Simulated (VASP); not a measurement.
# CuF3 in VASP: notebook

CuF3 is run at these levels: PBE; tasks: single point.

All numbers are computed with VASP 6.6.1; they aren't measurements. Logs are shortened: lines on timing, memory, paths and dates and some standing lists are left out, and cuts for length are marked.

### 1 The cell of the first run

Symmetry: Cmmm, No. 65, orthorhombic system. The conventional cell has a = 5.333 Å, b = 5.386 Å, c = 3.790 Å, α = 90.00°, β = 90.00°, γ = 90.00°. Cu (site symmetry mmm) has 6 F at 1.89 Å within 2.5 Å. Within 2.5 Å of F (site symmetry 2/m) lie 2 Cu at 1.89 Å. F (site symmetry mmm) has 2 Cu at 1.89 Å within 2.5 Å.

### 2 Single point, PBE, collinear spin

Input file INCAR:

```
SYSTEM = CuF3
PREC = Accurate ; ENCUT = 520
EDIFF = 1E-7 ; ISMEAR = 0
SIGMA = 0.05 ; LREAL = .FALSE.
LASPH = .TRUE. ; NELM = 150
ALGO = Normal ; ISIF = 2
LWAVE = .FALSE. ; LCHARG = .FALSE.
ISPIN = 2 ; MAGMOM = 0.78 -0.78 0 0 0 0 0 0
LORBIT = 11 ; LMAXMIX = 4
GGA = PE ; NBANDS = 46
KPAR = 4
```

Input file KPOINTS:

```
regular mesh
0
G
  10 10 5
  0 0 0
```

Input file POSCAR:

```
CuF3
1.0
    3.7897726989      0.0189488635      3.7897726989
    0.0189488635      3.7897726989      3.7897726989
    0.0000000000      0.0000000000      7.5795453978
Cu F
2 6
Direct
    0.0000000000      0.0000000000      0.0000000000
    0.0000000000      0.0000000000      0.5000000000
    0.5000000000      0.0000000000      0.7500000000
    0.0000000000      0.0000000000      0.2500000000
    0.0000000000      0.5000000000      0.7500000000
    0.5000000000      0.0000000000      0.2500000000
    0.0000000000      0.0000000000      0.7500000000
    0.0000000000      0.5000000000      0.2500000000
```

Potentials or basis: VASP PAW PBE potentials, release 64 (Cu, F).

Started as:

```
> cat potpaw_PBE.64/Cu/POTCAR potpaw_PBE.64/F/POTCAR > POTCAR
> mpirun -np 4 vasp_std > vasp.out
```

OUTCAR:

```text
SYSTEM = CuF3
   PREC = Accurate
   ENCUT = 520
   EDIFF = 1E-7
   ISMEAR = 0
   LREAL = .FALSE.
   LASPH = .TRUE.
   NELM = 150
   ISIF = 2
   ISPIN = 2
   LORBIT = 11
   GGA = PE

 ion  position               nearest neighbor table
   1  0.000  0.000  0.000-   4 1.89   7 1.89   5 1.89   3 1.89   8 1.89   6 1.89
   2  0.000  0.000  0.500-   4 1.89   7 1.89   6 1.89   8 1.89   5 1.89   3 1.89
   3  0.500  0.000  0.750-   2 1.89   1 1.89
   4  0.000  0.000  0.250-   1 1.89   2 1.89
   5  0.000  0.500  0.750-   2 1.89   1 1.89
   6  0.500  0.000  0.250-   1 1.89   2 1.89
   7  0.000  0.000  0.750-   1 1.89   2 1.89
   8  0.000  0.500  0.250-   1 1.89   2 1.89

  LATTYP: Found a body centered orthorhombic cell.
 ALAT       =     5.3327502093
 B/A-ratio  =     1.0100502513
 C/A-ratio  =     1.4213201632

  Lattice vectors:

 A1 = (   3.7897726989,   0.0189488635,  -3.7897726989)
 A2 = (  -3.7897726989,  -0.0189488635,  -3.7897726989)
 A3 = (   0.0189488635,   3.7897726989,   3.7897726989)

Analysis of symmetry for initial positions (statically):
=====================================================================
 Subroutine PRICEL returns following result:

  LATTYP: Found a base centered orthorhombic cell.
 ALAT       =     5.3327502093
 B/A-ratio  =     1.0100502513
 C/A-ratio  =     0.7106600816
[... 12 lines left out ...]
 Subroutine GETGRP returns: Found  8 space group operations
 (whereof  8 operations were pure point group operations)
 out of a pool of  8 trial point group operations.

The static configuration has the point symmetry D_2h.

Analysis of symmetry for dynamics (positions and initial velocities):
=====================================================================
 Subroutine PRICEL returns following result:

  LATTYP: Found a base centered orthorhombic cell.
 ALAT       =     5.3327502093
 B/A-ratio  =     1.0100502513
 C/A-ratio  =     0.7106600816
[... 12 lines left out ...]
 Subroutine GETGRP returns: Found  8 space group operations
 (whereof  8 operations were pure point group operations)
 out of a pool of  8 trial point group operations.

The dynamic configuration has the point symmetry D_2h.

Analysis of structural, dynamic, and magnetic symmetry:
=====================================================================
 Subroutine PRICEL returns following result:

  LATTYP: Found a base centered orthorhombic cell.
 ALAT       =     5.3327502093
 B/A-ratio  =     1.0100502513
 C/A-ratio  =     0.7106600816
[... 12 lines left out ...]
 Subroutine GETGRP returns: Found  8 space group operations
 (whereof  8 operations were pure point group operations)
 out of a pool of  8 trial point group operations.

The overall configuration has the point symmetry D_2h.

 Subroutine INISYM returns: Found  8 space group operations
 (whereof  8 operations are pure point group operations),
 and found     2 'primitive' translations

----------------------------------------------------------------------------------------

                                     Primitive cell

  volume of cell :      54.4288

  direct lattice vectors                    reciprocal lattice vectors
    -0.018948863 -3.789772699  0.000000000     0.001319373 -0.263874665  0.000000000
     3.789772699  0.018948863  0.000000000     0.263874665 -0.001319373  0.000000000
     0.000000000  0.000000000  3.789772699     0.000000000  0.000000000  0.263868068

  length of vectors
     3.789820071  3.789820071  3.789772699     0.263877963  0.263877963  0.263868068

  position of ions in fractional coordinates (direct lattice)
     0.000000000  0.000000000  0.000000000
     1.000000000  0.500000000  0.000000000
     0.000000000  0.000000000  0.500000000
     0.500000000  0.000000000  0.000000000

  ion indices of the primitive-cell ions
   primitive index   ion index
                 1           1
                 2           3
                 3           4
                 4           5

----------------------------------------------------------------------------------------

 KPOINTS: regular mesh

Automatic generation of k-mesh.
 Grid dimensions read from file:
[... 51 lines left out ...]
   dimension x,y,z NGXF=    80 NGYF=   80 NGZF=  112
   ions per type =               2   6
   NGX,Y,Z   is equivalent  to a cutoff of  12.41, 12.41, 12.28 a.u.
   NGXF,Y,Z  is equivalent  to a cutoff of  24.81, 24.81, 24.57 a.u.
 SYSTEM =  CuF3
   PREC   = accura    normal or accurate (medium, high low for compatibility)
   ISTART =      0    job   : 0-new  1-cont  2-samecut
   ICHARG =      2    charge: 1-file 2-atom 10-const
   ISPIN  =      2    spin polarized calculation?
   LNONCOLLINEAR =      F non collinear calculations
   LSORBIT =      F    spin-orbit coupling
   LASPH  =      T    aspherical Exc in radial PAW
   ENCUT  =  520.0 eV  38.22 Ry    6.18 a.u.   9.97  9.97 14.09*2*pi/ulx,y,z
   NELM   =    150;   NELMIN=  2; NELMDL= -5     # of ELM steps
   EDIFF  = 0.1E-06   stopping-criterion for ELM
   LREAL  =      F    real-space projection
   EDIFFG = 0.1E-05   stopping-criterion for IOM
   NSW    =      0    number of steps for IOM
   IBRION =     -1    ionic relax: 0-MD 1-quasi-New 2-CG
   NFREE  =      0    steps in history (QN), initial steepest desc. (CG)
   ISIF   =      2    stress and relaxation
   ISYM   =      2    0-nonsym 1-usesym 2-fastsym
   POTIM  = 0.5000    time-step for ionic-motion
   TEBEG  =    0.0;   TEEND  =   0.0 temperature during run
   PSTRESS=    0.0 pullay stress
   NELECT =      64.0000    total number of electrons
   NUPDOWN=      -1.0000    fix difference up-down
   EMIN   =  10.00;   EMAX   =-10.00  energy-range for DOS
   EFERMI =   0.00;   METHOD = LEGACY
   ISMEAR =     0;   SIGMA  =   0.05  broadening in eV -4-tet -1-fermi 0-gaus
   EFERMI_NEDOS =   21; number of points for ismear=-14 and -15
   IALGO  =     38    algorithm
   IMIX   =      4    mixing-type and parameters
     AMIX     =   0.40;   BMIX     =  1.00
     AMIX_MAG =   1.60;   BMIX_MAG =  1.00
  volume/ion in A,a.u.               =      13.61        91.83
  Fermi-wavevector in a.u.,A,eV,Ry     =   1.371456  2.591676 25.591091  1.880892
  Thomas-Fermi vector in A             =   2.497151
   LORBIT       =     11    0 simple, 1 ext, 2 COOP (PROOUT), +10 PAW based schemes
   GGA     = PE    functional components
   LHFCALC =     F    Hartree Fock is set to
   AEXX    =    0.0000 exact exchange contribution
   IVDW    =     0    specifies the selected vdW correction
   LEPSILON=     F    determine dielectric tensor
   LRPA    =     F    only Hartree local field effects (RPA)
 spin polarized calculation
 Gauss-broadening in eV      SIGMA  =   0.05
  energy-cutoff  :      520.00
  volume of cell :      108.86
 maximum number of plane-waves:      2946
   NGX = 19   NGY = 19   NGZ = 29

 number of electron      64.0000018 magnetization       0.0000000

 number of electron      64.0000018 magnetization      -0.0000000

 Free energy of the ion-electron system (eV)
  ---------------------------------------------------
  ext. energy  EPLUGINS =         0.00000000
  ---------------------------------------------------
  free energy    TOTEN  =       -28.83017038 eV

  energy without entropy =      -28.83016868  energy(sigma->0) =      -28.83016953

 E-fermi :  -2.5950     XC(G=0):  -8.8414

 val. band max:       -2.7282260755   @ k =  -0.1000   0.0000   0.4000
 cond. band min:      -2.4704193118   @ k =   0.4000   0.0000   0.0000
 fundamental gap:      0.2578067636
 Fermi energy:        -2.5949970655

 spin component 1

 k-point     1 :       0.0000    0.0000    0.0000
  band No.  band energies     occupation
      1     -23.9674      1.00000
      2     -23.1999      1.00000
      3     -23.1881      1.00000
      4     -23.1760      1.00000
      5     -23.0382      1.00000
      6     -23.0379      1.00000
[... 1117 lines left out ...]
     43      14.4242      0.00000
     44      14.8853      0.00000

 [... further k-points ...]

 spin component 2

 k-point     1 :       0.0000    0.0000    0.0000
  band No.  band energies     occupation
      1     -23.9674      1.00000
      2     -23.1999      1.00000
      3     -23.1881      1.00000
      4     -23.1760      1.00000
      5     -23.0382      1.00000
      6     -23.0379      1.00000
[... 1117 lines left out ...]
     43      14.4242      0.00000
     44      14.8853      0.00000

 [... further k-points ...]

 [bands above 44 left out]

------------------------ aborting loop because EDIFF is reached ----------------------------------------

  FORCE on cell =-STRESS in cart. coord.  units (eV):
  Direction    XX          YY          ZZ          XY          YZ          ZX
  --------------------------------------------------------------------------------------
  -------------------------------------------------------------------------------------
  Total        0.2103366      0.2103366      0.2127375     -0.1696182      0.0000000      0.0000000
  in kB        3.0957568      3.0957568      3.1310938     -2.4964582      0.0000000      0.0000000
  external PRESSURE =       3.1075358 kB  Pullay stress =       0.0000000 kB

 VOLUME and BASIS-vectors are now :
 -----------------------------------------------------------------------------
  energy-cutoff  :      520.00
  volume of cell :      108.86
      direct lattice vectors                 reciprocal lattice vectors
     3.789772699  0.018948863  3.789772699     0.263874665 -0.001319373  0.000000000
     0.018948863  3.789772699  3.789772699    -0.001319373  0.263874665  0.000000000
     0.000000000  0.000000000  7.579545398    -0.131277646 -0.131277646  0.131934034

 POSITION                                       TOTAL-FORCE (eV/Angst)
 -----------------------------------------------------------------------------------
      0.00000      0.00000      0.00000         0.000000     -0.000000      0.000000
      0.00000      0.00000      3.78977        -0.000000      0.000000      0.000000
      1.89489      0.00947      7.57955        -0.000000     -0.000000      0.000000
      0.00000      0.00000      1.89489         0.000000      0.000000      0.000000
      0.00947      1.89489      7.57955         0.000000     -0.000000     -0.000000
      1.89489      0.00947      3.78977         0.000000      0.000000      0.000000
      0.00000      0.00000      5.68466        -0.000000      0.000000     -0.000000
      0.00947      1.89489      3.78977        -0.000000     -0.000000     -0.000000
 -----------------------------------------------------------------------------------
    total drift:                               -0.000000     -0.000000      0.000000

  FREE ENERGIE OF THE ION-ELECTRON SYSTEM (eV)
  ---------------------------------------------------
  free  energy   TOTEN  =       -28.8301703806 eV

  energy  without entropy=      -28.8301686821  energy(sigma->0) =      -28.83016953

 total charge

# of ion       s       p       d       tot
------------------------------------------
    1        0.332   0.452   8.864   9.648
    2        0.332   0.452   8.864   9.648
    3        1.740   4.311   0.000   6.051
    4        1.740   4.311   0.000   6.051
    5        1.740   4.311   0.000   6.051
    6        1.740   4.311   0.000   6.051
    7        1.740   4.311   0.000   6.051
    8        1.740   4.311   0.000   6.051
--------------------------------------------------
tot         11.105  26.769  17.729  55.603

 magnetization (x)

# of ion       s       p       d       tot
------------------------------------------
    1       -0.011  -0.015   0.668   0.643
    2        0.011   0.015  -0.668  -0.643
    3        0.000   0.000   0.000   0.000
    4        0.000   0.000   0.000   0.000
    5        0.000   0.000   0.000   0.000
    6        0.000   0.000   0.000   0.000
    7        0.000   0.000   0.000   0.000
    8        0.000   0.000   0.000   0.000
--------------------------------------------------
tot          0.000   0.000   0.000   0.000
```

Run time: 3.5 min. Hardware: 4 MPI ranks of Intel Xeon 6975P-C (Granite Rapids), shared host; peak memory 0.78 GiB.

Results:

```yaml
Free_energy: -28.8302 eV
Pressure: 0.3 GPa
Band_gap_on_the_k_mesh: 0.26 eV
Net_moment: 0.00 μB per cell
Site_moments: Cu +0.64, -0.64; F +0.00 μB
Valence_electrons_inside_the_program's_atomic_spheres: Cu 9.65; F 6.05
```

Stress tensor (GPa, compression positive):
```
 0.31 -0.25  0.00
-0.25  0.31  0.00
 0.00  0.00  0.31
```

Levels at points of the mesh, in eV from the valence-band top:
Spin up:
```tsv
k point	band 28	band 29	band 30	band 31	band 32	band 33	band 34	band 35	band 36	band 37
(0.00, 0.00, 0.00)	-0.49	-0.49	-0.17	-0.17	-0.17	1.82	1.82	7.21	12.00	12.68
(0.50, 0.00, 0.00)	-0.37	-0.37	-0.22	-0.22	-0.18	0.27	1.81	10.24	11.17	12.71
(0.50, 0.50, 0.00)	-0.37	-0.37	-0.22	-0.22	-0.18	0.27	1.81	10.24	11.17	12.69
```
Spin down:
| k point | band 30 | band 31 | band 32 | band 33 | band 34 | band 35 |
| --- | --- | --- | --- | --- | --- | --- |
| (0.00, 0.00, 0.00) | -0.17 | -0.17 | -0.17 | 1.82 | 1.82 | 7.21 |
| (0.50, 0.00, 0.00) | -0.22 | -0.22 | -0.18 | 0.27 | 1.81 | 10.24 |
| (0.50, 0.50, 0.00) | -0.22 | -0.22 | -0.18 | 0.27 | 1.81 | 10.24 |

A k mesh can miss the band edges.

(Continued in part 2 of 2.)
